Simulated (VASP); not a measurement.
# Ba (Im-3m) in VASP: elastic constants with PBEsol

Aim: the elastic constants of Ba with PBEsol.

Program: VASP 6.6.1. These are calculated values, not measurements. Logs are shortened: lines on timing, memory, paths and dates and some standing lists are left out, and cuts for length are marked.

## 1. The cell of the first run

Symmetry: Im-3m, No. 229, cubic system. Conventional cell: a = 4.891 Å, b = 4.891 Å, c = 4.891 Å, α = 90.00°, β = 90.00°, γ = 90.00°. Ba (site symmetry m-3m) has 14 Ba at 4.24 to 4.89 Å within 5.6 Å.

## 2. Elastic constants, PBEsol

Contents of INCAR:

```
PREC = Accurate ; ENCUT = 600
EDIFF = 1E-8 ; ISMEAR = -1
SIGMA = 0.15 ; LREAL = F
LASPH = T ; NELM = 80
ALGO = Normal ; ISIF = 3
LWAVE = F ; LCHARG = F
GGA = PS ; IBRION = 6
NFREE = 2 ; POTIM = 0.015
NSW = 1
```

Contents of KPOINTS:

```
regular mesh
0
Gamma
  12 12 12
```

Contents of POSCAR:

```
Ba
1.0
   -2.4453242975      2.4453242975      2.4453242975
    2.4453242975     -2.4453242975      2.4453242975
    2.4453242975      2.4453242975     -2.4453242975
Ba
1
Direct
    0.0000000000      0.0000000000      0.0000000000
```

Potentials or basis: VASP PAW PBE potentials, release 64 (Ba_sv).

The run is started by

```bash
> cat potpaw_PBE.64/Ba_sv/POTCAR > POTCAR
> mpirun -np 1 vasp_std > vasp.out
```

OUTCAR:

```text
PREC = Accurate
   ENCUT = 600
   EDIFF = 1E-8
   ISMEAR = -1
   LREAL = F
   LASPH = T
   NELM = 80
   ISIF = 3
   GGA = PS
   IBRION = 6
   NFREE = 2
   POTIM = 0.015
   NSW = 1

 ion  position               nearest neighbor table
   1  0.000  0.000  0.000-

  LATTYP: Found a body centered cubic cell.
 ALAT       =     4.8906485950

  Lattice vectors:

 A1 = (  -2.4453242975,   2.4453242975,   2.4453242975)
 A2 = (   2.4453242975,  -2.4453242975,   2.4453242975)
 A3 = (   2.4453242975,   2.4453242975,  -2.4453242975)

Analysis of symmetry for initial positions (statically):
=====================================================================
 Subroutine PRICEL returns:
 Original cell was already a primitive cell.

 Routine SETGRP: Setting up the symmetry group for a
 body centered cubic supercell.

 Subroutine GETGRP returns: Found 48 space group operations
 (whereof 48 operations were pure point group operations)
 out of a pool of 48 trial point group operations.

The static configuration has the point symmetry O_h .

Analysis of symmetry for dynamics (positions and initial velocities):
=====================================================================
 Subroutine PRICEL returns:
 Original cell was already a primitive cell.

 Routine SETGRP: Setting up the symmetry group for a
 body centered cubic supercell.

 Subroutine GETGRP returns: Found 48 space group operations
 (whereof 48 operations were pure point group operations)
 out of a pool of 48 trial point group operations.

The dynamic configuration has the point symmetry O_h .

 Subroutine INISYM returns: Found 48 space group operations
 (whereof 48 operations are pure point group operations),
 and found     1 'primitive' translations

----------------------------------------------------------------------------------------

                                     Primitive cell

  volume of cell :      58.4884

  direct lattice vectors                    reciprocal lattice vectors
    -2.445324298  2.445324298  2.445324298     0.000000000  0.204471857  0.204471857
     2.445324298 -2.445324298  2.445324298     0.204471857  0.000000000  0.204471857
     2.445324298  2.445324298 -2.445324298     0.204471857  0.204471857  0.000000000

  length of vectors
     4.235425924  4.235425924  4.235425924     0.289166873  0.289166873  0.289166873

  position of ions in fractional coordinates (direct lattice)
     0.000000000  0.000000000  0.000000000

  ion indices of the primitive-cell ions
   primitive index   ion index
                 1           1

----------------------------------------------------------------------------------------

 KPOINTS: regular mesh

Automatic generation of k-mesh.
 Grid dimensions read from file:
 generate k-points for:   12   12   12

 Generating k-lattice:

  Cartesian coordinates                     Fractional coordinates (reciprocal lattice)
     0.000000000  0.017039321  0.017039321     0.083333333  0.000000000  0.000000000
     0.017039321  0.000000000  0.017039321     0.000000000  0.083333333  0.000000000
     0.017039321  0.017039321  0.000000000     0.000000000  0.000000000  0.083333333
[... 97 lines left out ...]

 number of electron      10.0000000 magnetization

 number of electron       9.9999999 magnetization

 Free energy of the ion-electron system (eV)
  ---------------------------------------------------
  ext. energy  EPLUGINS =         0.00000000
  ---------------------------------------------------
  free energy    TOTEN  =        -2.19697460 eV

  energy without entropy =       -2.09136845  energy(sigma->0) =       -2.14417152

------------------------ aborting loop because EDIFF is reached ----------------------------------------

  FORCE on cell =-STRESS in cart. coord.  units (eV):
  Direction    XX          YY          ZZ          XY          YZ          ZX
  --------------------------------------------------------------------------------------
  -------------------------------------------------------------------------------------
  Total        0.0287384      0.0287384      0.0287384      0.0000000     -0.0000000     -0.0000000
  in kB        0.7872330      0.7872330      0.7872330      0.0000000     -0.0000000     -0.0000000
  external PRESSURE =       0.7872330 kB  Pullay stress =       0.0000000 kB
[... 86 lines left out ...]
  FREE ENERGIE OF THE ION-ELECTRON SYSTEM (eV)
  ---------------------------------------------------
  free  energy   TOTEN  =        -2.1960234149 eV

  energy  without entropy=       -2.0913281539  energy(sigma->0) =       -2.14367578

[... ionic steps 4 to 12 ...]

--------------------------------------- Ionic step       13  -------------------------------------------

 number of electron      10.0000000 magnetization

------------------------ aborting loop because EDIFF is reached ----------------------------------------
[... 65 lines left out ...]
--------------------------------------- Ionic step       15  -------------------------------------------

 number of electron      10.0000000 magnetization

 Free energy of the ion-electron system (eV)
  ---------------------------------------------------
  ext. energy  EPLUGINS =         0.00000000
  ---------------------------------------------------
  free energy    TOTEN  =        -2.19697509 eV

  energy without entropy =       -2.09136884  energy(sigma->0) =       -2.14417196

 E-fermi :   1.8092     XC(G=0):  -7.7505

 val. band max:        1.8091805859   @ k =  -0.3333   0.4167   0.2500
 cond. band min:       1.8344899409   @ k =   0.2500   0.1667   0.1667
 fundamental gap:      0.0253093551
 Fermi energy:         1.8092017447

 k-point     1 :       0.0000    0.0000    0.0000
  band No.  band energies     occupation
      1     -26.9418      2.00000
      2     -11.8255      2.00000
      3     -11.8255      2.00000
      4     -11.8255      2.00000
      5      -1.0160      2.00000
      6       3.6816      0.00001
      7       3.6816      0.00001
      8       3.6816      0.00001
      9       5.2219      0.00000
[... 265 lines left out ...]
 k-point    24 :       0.4167    0.0833    0.0833
  band No.  band energies     occupation
      1     -26.8802      2.00000
      2     -12.3771      2.00000
      3     -12.0414      2.00000
      4     -11.8702      2.00000
      5       1.1305      1.97855
      6       2.3701      0.04645
      7       3.0844      0.00041
      8       5.3455      0.00000
      9       5.8635      0.00000

 [... further k-points ...]

------------------------ aborting loop because EDIFF is reached ----------------------------------------

  FORCE on cell =-STRESS in cart. coord.  units (eV):
  Direction    XX          YY          ZZ          XY          YZ          ZX
  --------------------------------------------------------------------------------------
  -------------------------------------------------------------------------------------
  Total        0.0286832      0.0286832      0.0286832     -0.0000000     -0.0000000      0.0000000
  in kB        0.7857212      0.7857212      0.7857212     -0.0000000     -0.0000000      0.0000000
  external PRESSURE =       0.7857212 kB  Pullay stress =       0.0000000 kB
[... 16 lines left out ...]
  FREE ENERGIE OF THE ION-ELECTRON SYSTEM (eV)
  ---------------------------------------------------
  free  energy   TOTEN  =        -2.1969750873 eV

  energy  without entropy=       -2.0913688407  energy(sigma->0) =       -2.14417196

 INTERNAL STRAIN TENSORS FROM STRAINED CELLS
 ============================================

 INTERNAL STRAIN TENSOR FOR ION    1 for displacements in x,y,z  (eV/Angst):
          X           Y           Z          XY          YZ          ZX
  --------------------------------------------------------------------------------
  x    -0.00000     0.00000     0.00000     0.00000     0.00000    -0.00000
  y    -0.00000     0.00000    -0.00000    -0.00000     0.00000     0.00000
  z     0.00000    -0.00000     0.00000    -0.00000     0.00000     0.00000

 INTERNAL STRAIN TENSORS FROM DISPLACED ATOMS
 ============================================

 INTERNAL STRAIN TENSOR FOR ION    1 for displacements in x,y,z  (eV/Angst):
          X           Y           Z          XY          YZ          ZX
  --------------------------------------------------------------------------------
  x     0.00000     0.00000     0.00000     0.00000     0.00000     0.00000
  y     0.00000     0.00000     0.00000     0.00000     0.00000     0.00000
  z     0.00000     0.00000     0.00000     0.00000     0.00000     0.00000

 Eigenvectors and eigenvalues of the dynamical matrix
 ----------------------------------------------------

   1 f/i=    0.000000 THz     0.000000 2PiTHz    0.000000 cm-1     0.000000 meV
             X         Y         Z           dx          dy          dz
      0.000000  0.000000  0.000000     1.000000    0.000000    0.000000

   2 f/i=    0.000000 THz     0.000000 2PiTHz    0.000000 cm-1     0.000000 meV
             X         Y         Z           dx          dy          dz
      0.000000  0.000000  0.000000     0.000000    1.000000    0.000000

   3 f/i=    0.000000 THz     0.000000 2PiTHz    0.000000 cm-1     0.000000 meV
             X         Y         Z           dx          dy          dz
      0.000000  0.000000  0.000000     0.000000    0.000000    1.000000

--------------------------------------------------------------------------------------------------------

 ELASTIC MODULI CONTR FROM IONIC RELAXATION (kBar)
 Direction    XX          YY          ZZ          XY          YZ          ZX
 --------------------------------------------------------------------------------
 XX           0.0000      0.0000      0.0000      0.0000      0.0000      0.0000
 YY           0.0000      0.0000      0.0000      0.0000      0.0000      0.0000
 ZZ           0.0000      0.0000      0.0000      0.0000      0.0000      0.0000
 XY           0.0000      0.0000      0.0000      0.0000      0.0000      0.0000
 YZ           0.0000      0.0000      0.0000      0.0000      0.0000      0.0000
 ZX           0.0000      0.0000      0.0000      0.0000      0.0000      0.0000
 --------------------------------------------------------------------------------

 TOTAL ELASTIC MODULI (kBar)
 Direction    XX          YY          ZZ          XY          YZ          ZX
 --------------------------------------------------------------------------------
 XX         121.4415     77.7412     77.7412     -0.0000     -0.0000     -0.0000
 YY          77.7412    121.4415     77.7412      0.0000     -0.0000      0.0000
 ZZ          77.7412     77.7412    121.4415     -0.0000      0.0000      0.0000
 XY          -0.0000      0.0000     -0.0000    107.4410      0.0000      0.0000
 YZ          -0.0000     -0.0000      0.0000      0.0000    107.4410      0.0000
 ZX          -0.0000      0.0000      0.0000      0.0000      0.0000    107.4410
 --------------------------------------------------------------------------------
```

It took 11 min on 1 thread of Intel Xeon 6975P-C (Granite Rapids), shared host; peak memory 0.63 GiB.

What came out:

* Elastic constants C11, C12, C44: 12, 8, 11 GPa
* Voigt bulk modulus: 9 GPa

Elastic tensor in Voigt notation (GPa, in the Cartesian axes of the cell as first typed):
```
12  8  8  0  0  0
 8 12  8  0  0  0
 8  8 12  0  0  0
 0  0  0 11  0  0
 0  0  0  0 11  0
 0  0  0  0  0 11
```

Clamped-ion elastic tensor (GPa):
```
12  8  8  0  0  0
 8 12  8  0  0  0
 8  8 12  0  0  0
 0  0  0 11  0  0
 0  0  0  0 11  0
 0  0  0  0  0 11
```

On the elastic constants: the cell is under a pressure of 0.08 GPa, the mean of the first three numbers on OUTCAR's first "in kB" line. By the convention of its IBRION = 6 tables, VASP leaves the pressure out of the nine constants of the upper-left block (C11, C12, …, C33). The slopes of stress against strain, which give the moduli and decide stability, include it. So 0.08 GPa was added to those nine, and the others, such as C44, are unchanged. The table in the OUTCAR excerpt is as VASP printed it.

Caveat: the PAW data sets were made with another functional, which shifts forces and pressure a little; spin-orbit coupling is left out, which moves the levels of the heavy elements.
